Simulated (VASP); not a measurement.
# Te2As (P-3m1) in VASP: notebook

Te2As is run at these levels: PBE; tasks: single point.

All numbers are computed with VASP 6.6.1; they aren't measurements. Logs are shortened: lines on timing, memory, paths and dates and some standing lists are left out, and cuts for length are marked.

### 1 The cell of the first run

Symmetry: P-3m1, No. 164, trigonal system. Conventional cell: a = 3.963 Å, b = 3.963 Å, c = 6.231 Å, α = 90.00°, β = 90.00°, γ = 120.00°. Within 3.8 Å of Te (site symmetry 3m) lie 3 As at 2.91 Å and 3 Te at 3.49 Å. Within 3.8 Å of As (site symmetry -3m) lie 6 Te at 2.91 Å.

### 2 Single point, PBE

INCAR reads:

```
SYSTEM = Te2As
ALGO = Normal
EDIFF = 1E-6
ENCUT = 500
GGA = PE
GGA_COMPAT = .False.
ISIF = 2
ISMEAR = 0
LASPH = .True.
LCHARG = .False.
LREAL = .False.
LWAVE = .False.
NBANDS = 16
NELM = 120
PREC = Accurate
SIGMA = 0.2
```

KPOINTS reads:

```
k-points
0
Gamma
  6 6 3
  0 0 0
```

POSCAR reads:

```
Te2As
1.0
    3.9629304070      0.0000000000      0.0000000000
   -1.9814652035      3.4319984059      0.0000000000
    0.0000000000      0.0000000000      6.2308100877
Te As
2 1
Direct
    0.3333333333      0.6666666667      0.2890181571
    0.6666666667      0.3333333333      0.7109818429
    0.0000000000      0.0000000000      0.0000000000
```

Potentials or basis: VASP PAW PBE potentials, release 64 (Te, As).

Run with:

```
$ cat potpaw_PBE.64/Te/POTCAR potpaw_PBE.64/As/POTCAR > POTCAR
$ mpirun -np 1 vasp_std > vasp.out
```

OUTCAR:

```text
SYSTEM = Te2As
   EDIFF = 1E-6
   ENCUT = 500
   GGA = PE
   ISIF = 2
   ISMEAR = 0
   LASPH = .True.
   LREAL = .False.
   NELM = 120
   PREC = Accurate

 ion  position               nearest neighbor table
   1  0.333  0.667  0.289-   3 2.91   3 2.91   3 2.91   2 3.49   2 3.49   2 3.49
   2  0.667  0.333  0.711-   3 2.91   3 2.91   3 2.91   1 3.49   1 3.49   1 3.49
   3  0.000  0.000  0.000-   1 2.91   2 2.91   2 2.91   1 2.91   2 2.91   1 2.91

  LATTYP: Found a hexagonal cell.
 ALAT       =     3.9629304070
 C/A-ratio  =     1.5722734057

  Lattice vectors:

 A1 = (   3.9629304070,   0.0000000000,   0.0000000000)
 A2 = (  -1.9814652035,   3.4319984059,   0.0000000000)
 A3 = (   0.0000000000,   0.0000000000,   6.2308100877)

Analysis of symmetry for initial positions (statically):
=====================================================================
 Subroutine PRICEL returns:
 Original cell was already a primitive cell.

 Routine SETGRP: Setting up the symmetry group for a
 hexagonal supercell.

 Subroutine GETGRP returns: Found 12 space group operations
 (whereof 12 operations were pure point group operations)
 out of a pool of 24 trial point group operations.

The static configuration has the point symmetry D_3d.

Analysis of symmetry for dynamics (positions and initial velocities):
=====================================================================
 Subroutine PRICEL returns:
 Original cell was already a primitive cell.

 Routine SETGRP: Setting up the symmetry group for a
 hexagonal supercell.

 Subroutine GETGRP returns: Found 12 space group operations
 (whereof 12 operations were pure point group operations)
 out of a pool of 24 trial point group operations.

The dynamic configuration has the point symmetry D_3d.

 Subroutine INISYM returns: Found 12 space group operations
 (whereof 12 operations are pure point group operations),
 and found     1 'primitive' translations

----------------------------------------------------------------------------------------

                                     Primitive cell

  volume of cell :      84.7438

  direct lattice vectors                    reciprocal lattice vectors
[... 70 lines left out ...]
   NGXF,Y,Z  is equivalent  to a cutoff of  25.17, 25.17, 25.61 a.u.
 SYSTEM =  Te2As
   PREC   = accura    normal or accurate (medium, high low for compatibility)
   ISTART =      0    job   : 0-new  1-cont  2-samecut
   ICHARG =      2    charge: 1-file 2-atom 10-const
   ISPIN  =      1    spin polarized calculation?
   LNONCOLLINEAR =      F non collinear calculations
   LSORBIT =      F    spin-orbit coupling
   LASPH  =      T    aspherical Exc in radial PAW
   ENCUT  =  500.0 eV  36.75 Ry    6.06 a.u.   7.23  7.23 11.36*2*pi/ulx,y,z
   NELM   =    120;   NELMIN=  2; NELMDL= -5     # of ELM steps
   EDIFF  = 0.1E-05   stopping-criterion for ELM
   LREAL  =      F    real-space projection
[... 7 lines left out ...]
   TEBEG  =    0.0;   TEEND  =   0.0 temperature during run
   PSTRESS=    0.0 pullay stress
   NELECT =      17.0000    total number of electrons
   NUPDOWN=      -1.0000    fix difference up-down
   EMIN   =  10.00;   EMAX   =-10.00  energy-range for DOS
   EFERMI =   0.00;   METHOD = LEGACY
   ISMEAR =     0;   SIGMA  =   0.20  broadening in eV -4-tet -1-fermi 0-gaus
   EFERMI_NEDOS =   21; number of points for ismear=-14 and -15
   IALGO  =     38    algorithm
   IMIX   =      4    mixing-type and parameters
     AMIX     =   0.40;   BMIX     =  1.00
     AMIX_MAG =   1.60;   BMIX_MAG =  1.00
  volume/ion in A,a.u.               =      28.25       190.63
  Fermi-wavevector in a.u.,A,eV,Ry     =   0.958345  1.811009 12.495928  0.918425
  Thomas-Fermi vector in A             =   2.087444
   LORBIT       =      0    0 simple, 1 ext, 2 COOP (PROOUT), +10 PAW based schemes
   GGA     = PE    functional components
   LHFCALC =     F    Hartree Fock is set to
   AEXX    =    0.0000 exact exchange contribution
   IVDW    =     0    specifies the selected vdW correction
   LEPSILON=     F    determine dielectric tensor
   LRPA    =     F    only Hartree local field effects (RPA)
 non-spin polarized calculation
 Gauss-broadening in eV      SIGMA  =   0.20
  energy-cutoff  :      500.00
  volume of cell :       84.74
 maximum number of plane-waves:      2181
 NGX is ok and might be reduce to    30
   NGX = 15   NGY = 15   NGZ = 23

 number of electron      17.0000002 magnetization

 Free energy of the ion-electron system (eV)
  ---------------------------------------------------
  ext. energy  EPLUGINS =         0.00000000
  ---------------------------------------------------
  free energy    TOTEN  =       -10.73631672 eV

  energy without entropy =      -10.68358592  energy(sigma->0) =      -10.70995132

 E-fermi :   6.0742     XC(G=0):  -9.6244

 val. band max:        6.0725973492   @ k =   0.1667   0.0000   0.0000
 cond. band min:       6.0814806607   @ k =   0.3333   0.0000   0.0000
 fundamental gap:      0.0088833115
 Fermi energy:         6.0741965223

 k-point     1 :       0.0000    0.0000    0.0000
  band No.  band energies     occupation
      1      -7.6696      2.00000
      2      -4.8363      2.00000
      3      -3.1927      2.00000
      4       4.4774      2.00000
      5       4.7352      2.00000
      6       4.7352      2.00000
[... 300 lines left out ...]
      3      -4.5893      2.00000
      4       1.2114      2.00000
      5       1.2114      2.00000
      6       1.3824      2.00000
[... 8 lines left out ...]
     15      13.3378      0.00000
     16      14.8991      0.00000

------------------------ aborting loop because EDIFF is reached ----------------------------------------

  FORCE on cell =-STRESS in cart. coord.  units (eV):
  Direction    XX          YY          ZZ          XY          YZ          ZX
  --------------------------------------------------------------------------------------
  -------------------------------------------------------------------------------------
  Total       -0.0119684     -0.0119684     -0.1186022     -0.0000000      0.0000000      0.0000000
  in kB       -0.2262762     -0.2262762     -2.2423083     -0.0000000      0.0000000      0.0000000
  external PRESSURE =      -0.8982869 kB  Pullay stress =       0.0000000 kB

 VOLUME and BASIS-vectors are now :
 -----------------------------------------------------------------------------
  energy-cutoff  :      500.00
  volume of cell :       84.74
      direct lattice vectors                 reciprocal lattice vectors
     3.962930407  0.000000000  0.000000000     0.252338522  0.145687713  0.000000000
    -1.981465203  3.431998406  0.000000000     0.000000000  0.291375427  0.000000000
     0.000000000  0.000000000  6.230810088     0.000000000  0.000000000  0.160492775

 POSITION                                       TOTAL-FORCE (eV/Angst)
 -----------------------------------------------------------------------------------
     -0.00000      2.28800      1.80082        -0.000000      0.000000      0.009864
      1.98147      1.14400      4.42999         0.000000      0.000000     -0.009864
      0.00000      0.00000      0.00000        -0.000000      0.000000      0.000000
 -----------------------------------------------------------------------------------
    total drift:                               -0.000000     -0.000000     -0.000000

  FREE ENERGIE OF THE ION-ELECTRON SYSTEM (eV)
  ---------------------------------------------------
  free  energy   TOTEN  =       -10.7363167205 eV

  energy  without entropy=      -10.6835859186  energy(sigma->0) =      -10.70995132
```

OSZICAR:

```text
N       E                     dE             d eps       ncg     rms          rms(c)
DAV:   1     0.569172652751E+02    0.56917E+02   -0.59944E+03   544   0.819E+02
DAV:   2    -0.711329076318E+01   -0.64031E+02   -0.59576E+02   728   0.128E+02
DAV:   3    -0.106792622892E+02   -0.35660E+01   -0.35301E+01   688   0.317E+01
DAV:   4    -0.107276402342E+02   -0.48378E-01   -0.48350E-01   760   0.433E+00
DAV:   5    -0.107286817266E+02   -0.10415E-02   -0.10415E-02   696   0.628E-01    0.827E+00
DAV:   6    -0.107328759739E+02   -0.41942E-02   -0.38673E-03   728   0.385E-01    0.509E+00
DAV:   7    -0.107362491284E+02   -0.33732E-02   -0.81571E-03   688   0.562E-01    0.153E-01
DAV:   8    -0.107362803129E+02   -0.31184E-04   -0.24617E-04   712   0.966E-02    0.102E-01
DAV:   9    -0.107363171708E+02   -0.36858E-04   -0.60896E-05   728   0.484E-02    0.941E-03
DAV:  10    -0.107363167205E+02    0.45036E-06   -0.16513E-06   584   0.836E-03
   1 F= -.10736317E+02 E0= -.10709951E+02  d E =-.527308E-01
```

stdout:

```text
POSCAR found type information on POSCAR TeAs
 POSCAR found :  2 types and       3 ions
 scaLAPACK will be used
 LDA part: xc-table for (Slater+PW92), standard interpolation
 POSCAR, INCAR and KPOINTS ok, starting setup
 FFT: planning ... GRIDC
 FFT: planning ... GRID_SOFT
 FFT: planning ... GRID
 WAVECAR not read
 entering main loop
```

Run time: 18 s. Hardware: 1 thread of Intel Xeon 8259CL, shared host; peak memory 0.2 GiB.

Results:

```
Free energy            : -10.7363 eV
Pressure               : -0.1 GPa
Largest force          : 0.010 eV/Å
Band gap on the k mesh : zero (an odd number of electrons rules out a gap without spin polarisation)
```

Forces in eV/Å, atoms in the order of the input:
```
Te   0.000  0.000  0.010
Te   0.000  0.000 -0.010
As   0.000  0.000  0.000
```

Stress tensor (GPa, compression positive):
```
-0.02  0.00  0.00
 0.00 -0.02  0.00
 0.00  0.00 -0.22
```

Caveat: spin-orbit coupling is left out, which moves the levels of the heavy elements; an odd number of electrons without spin polarisation forces a metal; a magnetic or distorted state may lie lower.

### 3 Single point, PBE

This run uses another cell than the first one, of 28.46 Å³/atom.

INCAR reads:

```
  ALGO = Normal
  EDIFF = 1E-6
  ENCUT = 500
  GGA = PE
  GGA_COMPAT = False
  ISIF = 2
  ISMEAR = 0
  LASPH = True
  LCHARG = False
  LREAL = False
  LWAVE = False
  NBANDS = 16
  NELM = 120
  PREC = Accurate
  SIGMA = 0.2
```

KPOINTS reads:

```
k-points
0
Gamma
  5 5 4
```

POSCAR reads:

```
Te2As
1.0
    4.2520469043      0.0000000000      0.0000000000
   -2.1260234522      3.6823806372      0.0000000000
    0.0000000000      0.0000000000      5.4528382211
Te As
2 1
Direct
    0.3333333333      0.6666666667      0.3012803492
    0.6666666667      0.3333333333      0.6987196508
    0.0000000000      0.0000000000      0.0000000000
```

Potentials or basis: VASP PAW PBE potentials, release 64 (Te, As).

Run with:

```
$ cat potpaw_PBE.64/Te/POTCAR potpaw_PBE.64/As/POTCAR > POTCAR
$ mpirun -np 1 vasp_std > vasp.out
```

Wall time 18 s (1 thread of Intel Xeon 8259CL, shared host); peak memory 0.19 GiB.

The run converged. Its results:

```yaml
Free_energy: -10.8040 eV
Pressure: 0.0 GPa
Band_gap_on_the_k_mesh: zero (an odd number of electrons rules out a gap without spin polarisation)
```

Forces in eV/Å, atoms in the order of the input:
```
Te   0.000  0.000 -0.003
Te   0.000  0.000  0.003
As   0.000  0.000  0.000
```

Stress tensor (GPa, compression positive):
```
 0.08  0.00  0.00
 0.00  0.08  0.00
 0.00  0.00 -0.14
```

Levels at points of the mesh, in eV from the Fermi level:
```tsv
k point	band 7	band 8	band 9	band 10	band 11	band 12
(0.00, 0.00, 0.00)	-1.83	-1.83	-0.93	2.02	2.02	2.06
(0.00, 0.00, 0.50)	-0.64	-0.64	0.01	0.25	0.27	0.27
```

Caveat: spin-orbit coupling is left out, which moves the levels of the heavy elements; an odd number of electrons without spin polarisation forces a metal; a magnetic or distorted state may lie lower.

The gap in the log of VASP goes by the Fermi energy; the results here count the filled bands.